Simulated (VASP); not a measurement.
# Co (Pm-3m) in VASP: single point with PBE

Aim: the single point of Co with PBE.

All numbers are computed with VASP 6.6.1; they aren't measurements. Logs are shortened: lines on timing, memory, paths and dates and some standing lists are left out, and cuts for length are marked.

## Step 1: The cell of the first run

The structure is cubic, space group Pm-3m (No. 221). The conventional cell has a = 2.285 Å, b = 2.285 Å, c = 2.285 Å, α = 90.00°, β = 90.00°, γ = 90.00°. Co (site symmetry m-3m) has 6 Co at 2.28 Å within 3.0 Å.

This isn't the form of Co at room conditions, which is hcp.

## Step 2: Single point, PBE

File INCAR:

```
SYSTEM = Co
  PREC = Accurate
  ENCUT = 600
  EDIFF = 1E-6
  ISMEAR = -1
  SIGMA = 0.1
  LREAL = .FALSE.
  LASPH = .TRUE.
  NELM = 120
  ALGO = Normal
  ISIF = 2
  LWAVE = .FALSE.
  LCHARG = .FALSE.
  GGA = PE
  NBANDS = 10
  GGA_COMPAT = .FALSE.
```

File KPOINTS:

```
Automatic mesh
0
G
  14 14 14
  0 0 0
```

File POSCAR:

```
Co
1.0
    2.2848713188      0.0000000000      0.0000000000
    0.0000000000      2.2848713188      0.0000000000
    0.0000000000      0.0000000000      2.2848713188
Co
1
Direct
    0.0000000000      0.0000000000      0.0000000000
```

Potentials or basis: VASP PAW PBE potentials, release 64 (Co).

Launch:

```console
$ cat potpaw_PBE.64/Co/POTCAR > POTCAR
$ mpirun -np 1 vasp_std > vasp.out
```

OUTCAR:

```text
SYSTEM = Co
   PREC = Accurate
   ENCUT = 600
   EDIFF = 1E-6
   ISMEAR = -1
   LREAL = .FALSE.
   LASPH = .TRUE.
   NELM = 120
   ISIF = 2
   GGA = PE

 ion  position               nearest neighbor table
   1  0.000  0.000  0.000-

  LATTYP: Found a simple cubic cell.
 ALAT       =     2.2848713188

  Lattice vectors:

 A1 = (   2.2848713188,   0.0000000000,   0.0000000000)
 A2 = (   0.0000000000,   2.2848713188,   0.0000000000)
 A3 = (   0.0000000000,   0.0000000000,   2.2848713188)

Analysis of symmetry for initial positions (statically):
=====================================================================
 Subroutine PRICEL returns:
 Original cell was already a primitive cell.

 Routine SETGRP: Setting up the symmetry group for a
 simple cubic supercell.

 Subroutine GETGRP returns: Found 48 space group operations
 (whereof 48 operations were pure point group operations)
 out of a pool of 48 trial point group operations.

The static configuration has the point symmetry O_h .

Analysis of symmetry for dynamics (positions and initial velocities):
=====================================================================
 Subroutine PRICEL returns:
 Original cell was already a primitive cell.

 Routine SETGRP: Setting up the symmetry group for a
 simple cubic supercell.

 Subroutine GETGRP returns: Found 48 space group operations
 (whereof 48 operations were pure point group operations)
 out of a pool of 48 trial point group operations.

The dynamic configuration has the point symmetry O_h .

 Subroutine INISYM returns: Found 48 space group operations
 (whereof 48 operations are pure point group operations),
 and found     1 'primitive' translations

----------------------------------------------------------------------------------------

                                     Primitive cell

  volume of cell :      11.9285

  direct lattice vectors                    reciprocal lattice vectors
     2.284871319  0.000000000  0.000000000     0.437661409  0.000000000  0.000000000
     0.000000000  2.284871319  0.000000000     0.000000000  0.437661409  0.000000000
     0.000000000  0.000000000  2.284871319     0.000000000  0.000000000  0.437661409

  length of vectors
     2.284871319  2.284871319  2.284871319     0.437661409  0.437661409  0.437661409

  position of ions in fractional coordinates (direct lattice)
     0.000000000  0.000000000  0.000000000

  ion indices of the primitive-cell ions
   primitive index   ion index
                 1           1

----------------------------------------------------------------------------------------

 KPOINTS: Automatic mesh

Automatic generation of k-mesh.
 Grid dimensions read from file:
 generate k-points for:   14   14   14

 Generating k-lattice:

  Cartesian coordinates                     Fractional coordinates (reciprocal lattice)
     0.031261529  0.000000000  0.000000000     0.071428571  0.000000000  0.000000000
     0.000000000  0.031261529  0.000000000     0.000000000  0.071428571  0.000000000
     0.000000000  0.000000000  0.031261529     0.000000000  0.000000000  0.071428571

  Length of vectors
     0.031261529  0.031261529  0.031261529

  Shift w.r.t. Gamma in fractional coordinates (k-lattice)
     0.000000000  0.000000000  0.000000000

 Subroutine IBZKPT returns following result:
 ===========================================

 Found    120 irreducible k-points:

 Following reciprocal coordinates:
            Coordinates               Weight
  0.000000  0.000000  0.000000      1.000000
  0.071429  0.000000  0.000000      6.000000
  0.142857  0.000000  0.000000      6.000000
  0.214286  0.000000  0.000000      6.000000
  0.285714  0.000000  0.000000      6.000000
  0.357143  0.000000  0.000000      6.000000
[... 16 lines left out ...]
  0.285714  0.214286  0.000000     24.000000
  0.357143  0.214286  0.000000     24.000000
 [... further k-points ...]
   k-points           NKPTS =    120   k-points in BZ     NKDIM =    120   number of bands    NBANDS=     10
   number of dos      NEDOS =    301   number of ions     NIONS =      1
   total plane-waves  NPLWV =   5832
   dimension x,y,z NGX =    18 NGY =   18 NGZ =   18
   dimension x,y,z NGXF=    36 NGYF=   36 NGZF=   36
   ions per type =               1
   NGX,Y,Z   is equivalent  to a cutoff of  13.10, 13.10, 13.10 a.u.
   NGXF,Y,Z  is equivalent  to a cutoff of  26.19, 26.19, 26.19 a.u.
 SYSTEM =  Co
   PREC   = accura    normal or accurate (medium, high low for compatibility)
   ISTART =      0    job   : 0-new  1-cont  2-samecut
   ICHARG =      2    charge: 1-file 2-atom 10-const
   ISPIN  =      1    spin polarized calculation?
   LNONCOLLINEAR =      F non collinear calculations
   LSORBIT =      F    spin-orbit coupling
   LASPH  =      T    aspherical Exc in radial PAW
   ENCUT  =  600.0 eV  44.10 Ry    6.64 a.u.   4.56  4.56  4.56*2*pi/ulx,y,z
   NELM   =    120;   NELMIN=  2; NELMDL= -5     # of ELM steps
   EDIFF  = 0.1E-05   stopping-criterion for ELM
   LREAL  =      F    real-space projection
   EDIFFG = 0.1E-04   stopping-criterion for IOM
   NSW    =      0    number of steps for IOM
   IBRION =     -1    ionic relax: 0-MD 1-quasi-New 2-CG
   NFREE  =      0    steps in history (QN), initial steepest desc. (CG)
   ISIF   =      2    stress and relaxation
   ISYM   =      2    0-nonsym 1-usesym 2-fastsym
   POTIM  = 0.5000    time-step for ionic-motion
   TEBEG  =    0.0;   TEEND  =   0.0 temperature during run
   PSTRESS=    0.0 pullay stress
   NELECT =       9.0000    total number of electrons
   NUPDOWN=      -1.0000    fix difference up-down
   EMIN   =  10.00;   EMAX   =-10.00  energy-range for DOS
   EFERMI =   0.00;   METHOD = LEGACY
   ISMEAR =    -1;   SIGMA  =   0.10  broadening in eV -4-tet -1-fermi 0-gaus
   EFERMI_NEDOS =   21; number of points for ismear=-14 and -15
   IALGO  =     38    algorithm
   IMIX   =      4    mixing-type and parameters
     AMIX     =   0.40;   BMIX     =  1.00
     AMIX_MAG =   1.60;   BMIX_MAG =  1.00
  volume/ion in A,a.u.               =      11.93        80.50
  Fermi-wavevector in a.u.,A,eV,Ry     =   1.490369  2.816390 30.221273  2.221201
  Thomas-Fermi vector in A             =   2.603160
   LORBIT       =      0    0 simple, 1 ext, 2 COOP (PROOUT), +10 PAW based schemes
   GGA     = PE    functional components
   LHFCALC =     F    Hartree Fock is set to
   AEXX    =    0.0000 exact exchange contribution
   IVDW    =     0    specifies the selected vdW correction
   LEPSILON=     F    determine dielectric tensor
   LRPA    =     F    only Hartree local field effects (RPA)
 non-spin polarized calculation
  energy-cutoff  :      600.00
  volume of cell :       11.93
 maximum number of plane-waves:       432
   NGX =  9   NGY =  9   NGZ =  9

 number of electron       9.0000005 magnetization

 Free energy of the ion-electron system (eV)
  ---------------------------------------------------
  ext. energy  EPLUGINS =         0.00000000
  ---------------------------------------------------
  free energy    TOTEN  =        -6.05476324 eV

  energy without entropy =       -5.96142670  energy(sigma->0) =       -6.00809497

 E-fermi :   8.9372     XC(G=0): -12.7588

 val. band max:        8.9261298216   @ k =   0.3571   0.2143   0.0714
 cond. band min:       8.9436208061   @ k =   0.2857   0.2143   0.0714
 fundamental gap:      0.0174909845
 Fermi energy:         8.9371843478

 k-point     1 :       0.0000    0.0000    0.0000
  band No.  band energies     occupation
      1       0.7378      2.00000
      2       5.3619      2.00000
      3       5.3619      2.00000
      4       9.4142      0.01681
      5       9.4142      0.01681
      6       9.4142      0.01681
      7      29.1988      0.00000
      8      29.1988      0.00000
      9      29.1988      0.00000
     10      33.2417      0.00000

 k-point     2 :       0.0714    0.0000    0.0000
  band No.  band energies     occupation
      1       0.8971      2.00000
      2       5.3874      2.00000
      3       5.4443      2.00000
      4       9.3422      0.03423
      5       9.3422      0.03423
      6       9.4199      0.01589
      7      27.3097      0.00000
      8      29.4214      0.00000
      9      29.4214      0.00000
     10      33.2430      0.00000

 k-point     3 :       0.1429    0.0000    0.0000
  band No.  band energies     occupation
      1       1.3628      2.00000
      2       5.4597      2.00000
      3       5.6826      2.00000
      4       9.1450      0.22239
      5       9.1450      0.22239
      6       9.4359      0.01356
      7      24.2926      0.00000
      8      30.0714      0.00000
      9      30.0714      0.00000
     10      33.2471      0.00000

 k-point     4 :       0.2143    0.0000    0.0000
  band No.  band energies     occupation
      1       2.0963      2.00000
      2       5.5657      2.00000
      3       6.0508      2.00000
      4       8.8707      1.32063
      5       8.8707      1.32062
      6       9.4591      0.01076
      7      21.3184      0.00000
      8      31.1027      0.00000
      9      31.1027      0.00000
     10      33.2532      0.00000

 k-point     5 :       0.2857    0.0000    0.0000
  band No.  band energies     occupation
      1       3.0218      2.00000
      2       5.6855      2.00000
      3       6.5110      2.00000
      4       8.5795      1.94561
      5       8.5795      1.94561
      6       9.4850      0.00832
      7      18.5905      0.00000
      8      32.4563      0.00000
      9      32.4563      0.00000
     10      33.2603      0.00000

 k-point     6 :       0.3571    0.0000    0.0000
  band No.  band energies     occupation
      1       3.9987      2.00000
      2       5.7957      2.00000
      3       7.0246      2.00000
      4       8.3277      1.99550
      5       8.3277      1.99550
      6       9.5083      0.00659
      7      16.2354      0.00000
      8      33.2670      0.00000
      9      34.0693      0.00000
     10      34.0693      0.00000
[... 183 lines left out ...]
 k-point    21 :       0.5000    0.1429    0.0000
  band No.  band energies     occupation
      1       5.5392      2.00000
      2       6.3013      2.00000
      3       6.3972      2.00000
      4       8.1500      1.99924
      5       9.2979      0.05282
      6       9.8149      0.00031
      7      13.8281      0.00000
      8      30.0944      0.00000
      9      32.5028      0.00000
     10      35.3975      0.00000

 k-point    22 :       0.2143    0.2143    0.0000
  band No.  band energies     occupation
      1       3.3129      2.00000
      2       5.9508      2.00000
      3       6.5838      2.00000
      4       8.4159      1.98916
      5       8.8854      1.25348
      6       9.0017      0.68805
      7      21.7115      0.00000
      8      23.7210      0.00000
      9      32.9232      0.00000
     10      34.8735      0.00000

 k-point    23 :       0.2857    0.2143    0.0000
  band No.  band energies     occupation
      1       4.0687      2.00000
      2       6.0550      2.00000
      3       6.9653      2.00000
      4       8.4292      1.98763
      5       8.6555      1.88714
      6       8.9950      0.71880
      7      19.5262      0.00000
      8      24.1039      0.00000
      9      34.2223      0.00000
     10      34.8368      0.00000

 k-point    24 :       0.3571    0.2143    0.0000
  band No.  band energies     occupation
      1       4.7996      2.00000
      2       6.0910      2.00000
      3       7.0914      2.00000
      4       8.4204      1.98867
      5       9.0262      0.58234
      6       9.0294      0.56912
      7      17.0901      0.00000
      8      25.2253      0.00000
      9      32.7995      0.00000
     10      35.7282      0.00000

 [... further k-points ...]

------------------------ aborting loop because EDIFF is reached ----------------------------------------

  FORCE on cell =-STRESS in cart. coord.  units (eV):
  Direction    XX          YY          ZZ          XY          YZ          ZX
  --------------------------------------------------------------------------------------
  -------------------------------------------------------------------------------------
  Total       -0.0638137     -0.0638137     -0.0638137      0.0000000      0.0000000      0.0000000
  in kB       -8.5711567     -8.5711567     -8.5711567      0.0000000      0.0000000      0.0000000
  external PRESSURE =      -8.5711567 kB  Pullay stress =       0.0000000 kB

 VOLUME and BASIS-vectors are now :
 -----------------------------------------------------------------------------
  energy-cutoff  :      600.00
  volume of cell :       11.93
      direct lattice vectors                 reciprocal lattice vectors
     2.284871319  0.000000000  0.000000000     0.437661409  0.000000000  0.000000000
     0.000000000  2.284871319  0.000000000     0.000000000  0.437661409  0.000000000
     0.000000000  0.000000000  2.284871319     0.000000000  0.000000000  0.437661409

 POSITION                                       TOTAL-FORCE (eV/Angst)
 -----------------------------------------------------------------------------------
      0.00000      0.00000      0.00000         0.000000      0.000000      0.000000
 -----------------------------------------------------------------------------------
    total drift:                                0.000000      0.000000      0.000000

  FREE ENERGIE OF THE ION-ELECTRON SYSTEM (eV)
  ---------------------------------------------------
  free  energy   TOTEN  =        -6.0547632404 eV

  energy  without entropy=       -5.9614267029  energy(sigma->0) =       -6.00809497
```

Run time: 6.9 s. Hardware: 1 thread of Intel Xeon 8481C, shared host; peak memory 0.13 GiB.

Results:

| Quantity | Value |
| --- | --- |
| Free energy | -6.0548 eV |
| Pressure | -0.9 GPa |
| Band gap on the k mesh | zero (an odd number of electrons rules out a gap without spin polarisation) |

Levels at points of the mesh, in eV from the Fermi level:
| k point | band 2 | band 3 | band 4 | band 5 | band 6 | band 7 |
| --- | --- | --- | --- | --- | --- | --- |
| (0.00, 0.00, 0.00) | -3.58 | -3.58 | 0.48 | 0.48 | 0.48 | 20.26 |
| (0.50, 0.00, 0.00) | -3.04 | -1.15 | -0.84 | -0.84 | 0.59 | 4.83 |
| (0.50, 0.50, 0.00) | -2.58 | -0.57 | -0.57 | 1.37 | 5.57 | 5.57 |
| (0.50, 0.50, 0.50) | -3.23 | -3.23 | 1.44 | 1.44 | 12.81 | 12.81 |

Caveat: the run has no spin polarisation.
